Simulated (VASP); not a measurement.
# W: relaxation of cell and atoms with PBEsol

The system is W.

```
W
1.0
    -1.58234    1.58234    1.58234
     1.58234   -1.58234    1.58234
     1.58234    1.58234   -1.58234
W
1
Direct
  0.00000 0.00000 0.00000
```

```yaml
Program: VASP 6.6.1
Task: relaxation of cell and atoms
Functional: PBEsol
Potentials_or_basis: VASP PAW PBE potentials, release 64 (W_sv)
Cutoff: 500 eV
k_mesh: 18 × 18 × 18
Occupations: gaussian, width 0.1 eV
Spin: no spin polarisation
Dipole_correction: no
Further_INCAR_settings: ALGO = Normal; EDIFF = 1e-07; IBRION = 2; EDIFFG = -0.002; NSW = 100; ISIF = 3
```

```yaml
Relaxed_volume: 15.72 Å³/atom
Relaxed_cell: a = 2.734 Å, b = 2.734 Å, c = 2.734 Å, α = 109.47°, β = 109.47°, γ = 109.47°
Space_group_after_relaxing_to_0.1_Å: Im-3m (No. 229)
Energy_gained_by_relaxing: 1.0 meV/atom
Ionic_steps: 3
Pressure_after_relaxing: 0.0 GPa
Band_gap_on_the_k_mesh: zero (bands 7 and 8 overlap by 6.49 eV)
```

The path:
```tsv
step	energy change (eV)	largest force (eV/Å)	pressure (GPa)	volume (Å³)
1	0.0000	0.0000	-2.55	15.85
2	0.0127	0.0000	10.08	15.28
3	-0.0010	0.0000	-0.01	15.72
```

Final structure:
```xyz
1
Lattice="-1.5782 1.5782 1.5782 1.5782 -1.5782 1.5782 1.5782 1.5782 -1.5782" Properties=species:S:1:pos:R:3 pbc="T T T"
W     0.0000    0.0000    0.0000
```

Levels at points of the mesh, in eV from the Fermi level:
| k point | band 3 | band 4 | band 5 | band 6 | band 7 | band 8 | band 9 | band 10 | band 11 |
| --- | --- | --- | --- | --- | --- | --- | --- | --- | --- |
| (0.00, 0.00, 0.00) | -37.67 | -37.67 | -9.69 | -1.24 | -1.24 | -1.24 | 2.26 | 2.26 | 14.57 |
| (0.50, 0.00, 0.00) | -38.10 | -37.68 | -6.33 | -3.60 | 0.73 | 2.17 | 3.15 | 6.25 | 11.21 |
| (0.50, 0.50, 0.50) | -38.60 | -38.60 | -5.91 | -5.91 | 5.25 | 5.25 | 5.25 | 8.33 | 8.33 |

Wall time 30 s on 1 thread of Intel Xeon 8481C, with other jobs on the host, peak memory 0.16 GiB.

Caveat: the PAW data sets were made with another functional, which shifts forces and pressure a little; spin-orbit coupling is left out, which moves the levels of the heavy elements.
